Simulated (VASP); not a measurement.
# Sb2Au: vibrations by perturbation theory with LDA

Crystal: Sb2Au.

```
CELL_PARAMETERS angstrom
0.00000 3.33799 3.33799
3.33799 0.00000 3.33799
3.33799 3.33799 0.00000
ATOMIC_POSITIONS crystal
Sb 0.25000 0.25000 0.25000
Sb 0.75000 0.75000 0.75000
Au 0.00000 0.00000 0.00000
```

* Program: VASP 6.6.1
* Task: vibrations by perturbation theory
* Functional: LDA
* Potentials or basis: VASP PAW LDA potentials, release 64 (Sb, Au)
* Cutoff: 520 eV
* k mesh: 12 × 12 × 12
* Occupations: fermi-dirac, width 0.15 eV
* Spin: no spin polarisation
* Dipole correction: no
* Further INCAR settings: ALGO = Normal; EDIFF = 1e-08; NBANDS = 18; IBRION = 8; NSW = 1

The highest phonon frequency at Γ is 114 cm⁻¹.

Phonon frequencies in cm⁻¹ (negative: imaginary):
| q point | frequencies |
| --- | --- |
| (0.000, 0.000, 0.000) | 0 0 0 94 94 94 114 114 114 |

Run time: 18 min on 1 thread of Oxide Virtual Turin-like Processor (shared host), peak memory 0.8 GiB.

Caveat: the cell stands under pressure or tension, which shifts response properties.
